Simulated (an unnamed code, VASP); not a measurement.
# SiC18: VASP beside the unnamed code

```
CELL_PARAMETERS angstrom
7.39800 0.00000 0.00000
-3.69900 6.40686 0.00000
0.00000 0.00000 11.00000
ATOMIC_POSITIONS crystal
C 0.00521 0.00181 0.08658
C 0.22680 0.11173 0.08597
C 0.00406 0.33472 0.08593
C 0.22566 0.44466 0.08655
C 0.00497 0.66774 0.09093
C 0.22583 0.77867 0.09092
C 0.33772 0.00089 0.08928
C 0.55997 0.11277 0.08988
C 0.33689 0.33331 0.08609
C 0.55797 0.44263 0.09125
C 0.33506 0.66580 0.09226
C 0.55907 0.77980 0.09598
C 0.67290 0.00383 0.09129
C 0.89399 0.11316 0.08607
C 0.67085 0.33366 0.08987
C 0.89312 0.44554 0.08927
C 0.67171 0.66660 0.09599
C 0.89574 0.78063 0.09233
Si 0.61593 0.72382 0.27902
```

Alike in both runs: functional PBE; k mesh 2 × 2 × 1; occupations fermi-dirac, width 0.02 eV; collinear spin.

The unnamed code relaxed the structure, and its values are those at the end. VASP's run is a single point on that final structure, the one shown.

```csv
,VASP,unnamed code
version,VASP 6.6.1,unnamed code
potentials or method,"VASP PAW PBE potentials, release 64 (C, Si)","scalar-relativistic, plane waves, PAW"
plane-wave cutoff (eV),520,420
valence electrons in the cell,76,76
```

```csv
,VASP,unnamed code,unnamed code less VASP
rms of the force components (eV/Å),0.024,0.004,-0.0205
net moment per atom (μB),0.03,0.05,+0.025
size of the moment on the site where the two differ most (μB),0.18,0.22,+0.035
```

Site moments also hang on the region over which each program counts them.

The k mesh is coarse, so the values compare programs but aren't converged.

Time and hardware:

|  | VASP | unnamed code |
| --- | --- | --- |
| wall time | not given | 33 s |
| run on | 1 core | 2 threads |
| processor | Intel Xeon Platinum 8488C (Sapphire Rapids) | AMD EPYC 9R45 (Zen 5) |
| launch command | `mpirun -np 1 vasp_std > vasp.out` | `dft run input.yaml --threads 2 --pin off --max-ram 5120MiB --backend cpu --events-out ev --progress --plain --runs-dir out` |

Each run was timed once on a host shared with other jobs, which can slow it. The unnamed code's time covers its whole relaxation, of 11 steps. The unnamed code was a development build.
